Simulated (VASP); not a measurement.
# MnO (Fm-3m) in VASP: single point with PBE+U

Aim: the single point of MnO with PBE+U.

Everything below comes from runs of VASP 6.6.1. Logs are shortened: lines on timing, memory, paths and dates and some standing lists are left out, and cuts for length are marked.

## Step 1: The cell of the first run

It takes space group Fm-3m (No. 225, cubic). Conventional cell: a = 4.477 Å, b = 4.477 Å, c = 4.477 Å, α = 90.00°, β = 90.00°, γ = 90.00°. Within 3.0 Å of Mn (site symmetry m-3m) lie 6 O at 2.24 Å. Within 3.0 Å of O (site symmetry m-3m) lie 6 Mn at 2.24 Å.

## Step 2: Single point, PBE+U, collinear spin, ferromagnetic start

The input, INCAR:

```
PREC = Accurate
ENCUT = 700
EDIFF = 1E-6
ISMEAR = -1
SIGMA = 0.051703999572871064
LREAL = False
LASPH = True
NELM = 200
ALGO = Normal
ISIF = 2
LWAVE = False
LCHARG = True
ISPIN = 2
MAGMOM = 4.42 0.24
LORBIT = 11
LMAXMIX = 4
LDAU = True
LDAUTYPE = 2
LDAUL = 2 -1
LDAUU = 7.9 0
LDAUJ = 0 0
LDAUPRINT = 1
GGA = PE
LELF = True
LVHAR = True
NBANDS = 22
GGA_COMPAT = False
```

The input, KPOINTS:

```
regular mesh
0
Gamma
  2 2 2
```

The input, POSCAR:

```
MnO
1.0
    0.0000000000      2.2386359976      2.2386359976
    2.2386359976      0.0000000000      2.2386359976
    2.2386359976      2.2386359976      0.0000000000
Mn O
1 1
Direct
    0.0000000000      0.0000000000      0.0000000000
    0.5000000000      0.5000000000      0.5000000000
```

Potentials or basis: VASP PAW PBE potentials, release 64 (Mn_sv, O).

Started as:

```console
> cat potpaw_PBE.64/Mn_sv/POTCAR potpaw_PBE.64/O/POTCAR > POTCAR
> mpirun -np 1 vasp_std > vasp.out
```

OUTCAR:

```text
PREC = Accurate
   ENCUT = 700
   EDIFF = 1E-6
   ISMEAR = -1
   LREAL = False
   LASPH = True
   NELM = 200
   ISIF = 2
   ISPIN = 2
   LORBIT = 11
   GGA = PE

 ion  position               nearest neighbor table
   1  0.000  0.000  0.000-   2 2.24   2 2.24   2 2.24   2 2.24   2 2.24   2 2.24
   2  0.500  0.500  0.500-   1 2.24   1 2.24   1 2.24   1 2.24   1 2.24   1 2.24

  LATTYP: Found a face centered cubic cell.
 ALAT       =     4.4772719952

  Lattice vectors:

 A1 = (   0.0000000000,   2.2386359976,   2.2386359976)
 A2 = (   2.2386359976,   0.0000000000,   2.2386359976)
 A3 = (   2.2386359976,   2.2386359976,   0.0000000000)

Analysis of symmetry for initial positions (statically):
=====================================================================
 Subroutine PRICEL returns:
 Original cell was already a primitive cell.

 Routine SETGRP: Setting up the symmetry group for a
 face centered cubic supercell.

 Subroutine GETGRP returns: Found 48 space group operations
 (whereof 48 operations were pure point group operations)
 out of a pool of 48 trial point group operations.

The static configuration has the point symmetry O_h .

Analysis of symmetry for dynamics (positions and initial velocities):
=====================================================================
 Subroutine PRICEL returns:
 Original cell was already a primitive cell.

 Routine SETGRP: Setting up the symmetry group for a
 face centered cubic supercell.

 Subroutine GETGRP returns: Found 48 space group operations
 (whereof 48 operations were pure point group operations)
 out of a pool of 48 trial point group operations.

The dynamic configuration has the point symmetry O_h .

Analysis of structural, dynamic, and magnetic symmetry:
=====================================================================
 Subroutine PRICEL returns:
 Original cell was already a primitive cell.

 Routine SETGRP: Setting up the symmetry group for a
 face centered cubic supercell.

 Subroutine GETGRP returns: Found 48 space group operations
 (whereof 48 operations were pure point group operations)
 out of a pool of 48 trial point group operations.

The overall configuration has the point symmetry O_h .

 Subroutine INISYM returns: Found 48 space group operations
 (whereof 48 operations are pure point group operations),
 and found     1 'primitive' translations

----------------------------------------------------------------------------------------

                                     Primitive cell

  volume of cell :      22.4378

  direct lattice vectors                    reciprocal lattice vectors
     0.000000000  2.238635998  2.238635998    -0.223350290  0.223350290  0.223350290
     2.238635998  0.000000000  2.238635998     0.223350290 -0.223350290  0.223350290
     2.238635998  2.238635998  0.000000000     0.223350290  0.223350290 -0.223350290

  length of vectors
     3.165909389  3.165909389  3.165909389     0.386854051  0.386854051  0.386854051

  position of ions in fractional coordinates (direct lattice)
     0.000000000  0.000000000  0.000000000
     0.500000000  0.500000000  0.500000000

  ion indices of the primitive-cell ions
   primitive index   ion index
                 1           1
                 2           2

----------------------------------------------------------------------------------------

 KPOINTS: regular mesh

Automatic generation of k-mesh.
 Grid dimensions read from file:
 generate k-points for:    2    2    2

 Generating k-lattice:
[... 46 lines left out ...]
   ISIF   =      2    stress and relaxation
   ISYM   =      2    0-nonsym 1-usesym 2-fastsym
   POTIM  = 0.5000    time-step for ionic-motion
   TEBEG  =    0.0;   TEEND  =   0.0 temperature during run
   PSTRESS=    0.0 pullay stress
   NELECT =      21.0000    total number of electrons
   NUPDOWN=      -1.0000    fix difference up-down
   EMIN   =  10.00;   EMAX   =-10.00  energy-range for DOS
   EFERMI =   0.00;   METHOD = LEGACY
   ISMEAR =    -1;   SIGMA  =   0.05  broadening in eV -4-tet -1-fermi 0-gaus
   EFERMI_NEDOS =   21; number of points for ismear=-14 and -15
   IALGO  =     38    algorithm
   IMIX   =      4    mixing-type and parameters
     AMIX     =   0.40;   BMIX     =  1.00
     AMIX_MAG =   1.60;   BMIX_MAG =  1.00
  volume/ion in A,a.u.               =      11.22        75.71
  Fermi-wavevector in a.u.,A,eV,Ry     =   1.601356  3.026123 34.889960  2.564340
  Thomas-Fermi vector in A             =   2.698347
   LORBIT       =     11    0 simple, 1 ext, 2 COOP (PROOUT), +10 PAW based schemes
 LDA+U is selected, type is set to LDAUTYPE =  2
   angular momentum for each species LDAUL =     2   -1
   U (eV)           for each species LDAUU =   7.9  0.0
   J (eV)           for each species LDAUJ =   0.0  0.0
   GGA     = PE    functional components
   LHFCALC =     F    Hartree Fock is set to
   AEXX    =    0.0000 exact exchange contribution
   IVDW    =     0    specifies the selected vdW correction
   LEPSILON=     F    determine dielectric tensor
   LRPA    =     F    only Hartree local field effects (RPA)
 spin polarized calculation
  energy-cutoff  :      700.00
  volume of cell :       22.44
 maximum number of plane-waves:       960
 NGX is ok and might be reduce to    28

atom =   1  type =  1  l = 2

 onsite density matrix

spin component  1

  0.9468 -0.0000  0.0000 -0.0000  0.0000
 -0.0000  0.9468 -0.0000  0.0000 -0.0000
  0.0000 -0.0000  0.9825 -0.0000  0.0000
 -0.0000  0.0000 -0.0000  0.9468 -0.0000
  0.0000 -0.0000  0.0000 -0.0000  0.9825

spin component  2

  0.0075  0.0000 -0.0000  0.0000 -0.0000
  0.0000  0.0075  0.0000 -0.0000  0.0000
 -0.0000  0.0000  0.0426  0.0000  0.0000
  0.0000 -0.0000  0.0000  0.0075 -0.0000
 -0.0000  0.0000  0.0000 -0.0000  0.0426

 occupancies and eigenvectors

  o =  0.0075  v =  0.0000  0.0000  0.0000  0.0000  0.0000  0.0073 -0.6147  0.0000 -0.7888 -0.0000      0.0000  0.0000  0.0000  0.0000  0.0000  0.0000  0.0000  0.0000  0.0000  0.0000
  o =  0.0075  v =  0.0000  0.0000  0.0000  0.0000  0.0000 -0.0017 -0.7888  0.0000  0.6147  0.0000      0.0000  0.0000  0.0000  0.0000  0.0000  0.0000  0.0000  0.0000  0.0000  0.0000
  o =  0.0075  v =  0.0000  0.0000  0.0000  0.0000  0.0000  1.0000  0.0032  0.0000  0.0068  0.0000      0.0000  0.0000  0.0000  0.0000  0.0000  0.0000  0.0000  0.0000  0.0000  0.0000
  o =  0.0426  v =  0.0000  0.0000  0.0000  0.0000  0.0000  0.0000 -0.0000  0.0002  0.0000 -1.0000      0.0000  0.0000  0.0000  0.0000  0.0000  0.0000  0.0000  0.0000  0.0000  0.0000
  o =  0.0426  v =  0.0000  0.0000  0.0000  0.0000  0.0000 -0.0000 -0.0000  1.0000  0.0000  0.0002      0.0000  0.0000  0.0000  0.0000  0.0000  0.0000  0.0000  0.0000  0.0000  0.0000
  o =  0.9468  v =  1.0000  0.0000  0.0000  0.0000  0.0000  0.0000  0.0000  0.0000  0.0000  0.0000      0.0000  0.0000  0.0000  0.0000  0.0000  0.0000  0.0000  0.0000  0.0000  0.0000
  o =  0.9468  v =  0.0000  0.2289 -0.0000 -0.9734  0.0000  0.0000  0.0000  0.0000  0.0000  0.0000      0.0000  0.0000  0.0000  0.0000  0.0000  0.0000  0.0000  0.0000  0.0000  0.0000
  o =  0.9468  v =  0.0000  0.9734 -0.0000  0.2289  0.0000  0.0000  0.0000  0.0000  0.0000  0.0000      0.0000  0.0000  0.0000  0.0000  0.0000  0.0000  0.0000  0.0000  0.0000  0.0000
  o =  0.9825  v =  0.0000 -0.0000 -1.0000 -0.0000 -0.0007  0.0000  0.0000  0.0000  0.0000  0.0000      0.0000  0.0000  0.0000  0.0000  0.0000  0.0000  0.0000  0.0000  0.0000  0.0000
  o =  0.9825  v =  0.0000  0.0000  0.0007  0.0000 -1.0000  0.0000  0.0000  0.0000  0.0000  0.0000      0.0000  0.0000  0.0000  0.0000  0.0000  0.0000  0.0000  0.0000  0.0000  0.0000

 number of electron      21.0000009 magnetization       5.0000178

 Free energy of the ion-electron system (eV)
  ---------------------------------------------------
  ext. energy  EPLUGINS =         0.00000000
  ---------------------------------------------------
  free energy    TOTEN  =       -13.73099327 eV

  energy without entropy =      -13.73086716  energy(sigma->0) =      -13.73093022

 E-fermi :   8.4107     XC(G=0): -11.5979

 val. band max:        7.9511168094   @ k =   0.5000   0.0000   0.0000
 cond. band min:       8.7628024517   @ k =   0.0000   0.0000   0.0000
 fundamental gap:      0.8116856424
 Fermi energy:         8.4107422542

 spin component 1

 k-point     1 :       0.0000    0.0000    0.0000
  band No.  band energies     occupation
      1     -72.6420      1.00000
      2     -41.3934      1.00000
      3     -41.3934      1.00000
      4     -41.3934      1.00000
      5     -10.3481      1.00000
      6       2.6417      1.00000
[... 64 lines left out ...]
     21      35.1988      0.00000
     22      36.3914      0.00000
 Fermi energy:         8.4107422542

 spin component 2

 k-point     1 :       0.0000    0.0000    0.0000
  band No.  band energies     occupation
      1     -67.5177      1.00000
      2     -36.3374      1.00000
      3     -36.3374      1.00000
      4     -36.3374      1.00000
      5     -10.0239      1.00000
      6       6.4173      1.00000
[... 64 lines left out ...]
     21      37.2683      0.00000
     22      37.2683      0.00000

------------------------ aborting loop because EDIFF is reached ----------------------------------------

  FORCE on cell =-STRESS in cart. coord.  units (eV):
  Direction    XX          YY          ZZ          XY          YZ          ZX
  --------------------------------------------------------------------------------------
  -------------------------------------------------------------------------------------
  Total        1.1001526      1.1001526      1.1001526      0.0000000     -0.0000000      0.0000000
  in kB       78.5566693     78.5566693     78.5566693      0.0000000     -0.0000000      0.0000000
  external PRESSURE =      78.5566693 kB  Pullay stress =       0.0000000 kB

 VOLUME and BASIS-vectors are now :
 -----------------------------------------------------------------------------
  energy-cutoff  :      700.00
  volume of cell :       22.44
      direct lattice vectors                 reciprocal lattice vectors
     0.000000000  2.238635998  2.238635998    -0.223350290  0.223350290  0.223350290
     2.238635998  0.000000000  2.238635998     0.223350290 -0.223350290  0.223350290
     2.238635998  2.238635998  0.000000000     0.223350290  0.223350290 -0.223350290

 POSITION                                       TOTAL-FORCE (eV/Angst)
 -----------------------------------------------------------------------------------
      0.00000      0.00000      0.00000         0.000000     -0.000000     -0.000000
      2.23864      2.23864      2.23864        -0.000000      0.000000      0.000000
 -----------------------------------------------------------------------------------
    total drift:                                0.000000      0.000000      0.000000

  FREE ENERGIE OF THE ION-ELECTRON SYSTEM (eV)
  ---------------------------------------------------
  free  energy   TOTEN  =       -13.7309932682 eV

  energy  without entropy=      -13.7308671621  energy(sigma->0) =      -13.73093022

 total charge

# of ion       s       p       d       tot
------------------------------------------
    1        2.090   6.012   4.884  12.986
    2        1.513   3.551   0.000   5.065
--------------------------------------------------
tot          3.604   9.563   4.884  18.051

 magnetization (x)

# of ion       s       p       d       tot
------------------------------------------
    1        0.013   0.014   4.673   4.700
    2        0.011   0.127   0.000   0.138
--------------------------------------------------
tot          0.024   0.141   4.673   4.838
```

Wall time 12 s (1 thread of Intel Xeon Platinum 8259CL at 2.50GHz (Skylake/Cascade Lake), shared host); peak memory 0.16 GiB.

What came out:

```
Free energy                                           : -13.7310 eV
Pressure                                              : 7.9 GPa
Band gap on the k mesh                                : 0.81 eV (least direct gap 2.35 eV)
Net moment                                            : 5.00 μB per cell
Site moments                                          : Mn +4.70; O +0.14 μB
Valence electrons inside the program's atomic spheres : Mn 12.99; O 5.07
```

Levels at points of the mesh, in eV from the valence-band top:
Spin up:
| k point | band 11 | band 12 | band 13 | band 14 | band 15 | band 16 |
| --- | --- | --- | --- | --- | --- | --- |
| (0.00, 0.00, 0.00) | -1.79 | -1.79 | -1.79 | 0.81 | 15.15 | 16.15 |
| (0.50, 0.00, 0.00) | -3.21 | 0.00 | 0.00 | 4.73 | 9.07 | 12.89 |
| (0.50, 0.50, 0.00) | -4.35 | -2.91 | -2.91 | 6.03 | 9.35 | 10.35 |
Spin down:
```tsv
k point	band 6	band 7	band 8	band 9	band 10	band 11
(0.00, 0.00, 0.00)	-1.53	-1.53	-1.53	2.06	5.04	5.04
(0.50, 0.00, 0.00)	-5.60	-2.64	-2.64	5.69	6.12	6.69
(0.50, 0.50, 0.00)	-4.78	-2.57	-2.57	2.73	6.31	6.57
```

Eigenvalues of the final occupation matrices:
| site | spin | trace | eigenvalues |
| --- | --- | --- | --- |
| site 1 d | 1 | 4.81 | 0.95 0.95 0.95 0.98 0.98 |
| site 1 d | 2 | 0.11 | 0.01 0.01 0.01 0.04 0.04 |

Caveat: the k points lie up to 1.22 Å⁻¹ apart, too coarse for converged energies, forces and pressures; a cell with one magnetic atom can't hold antiferromagnetic order, which such compounds often take. A k mesh can miss the band edges.
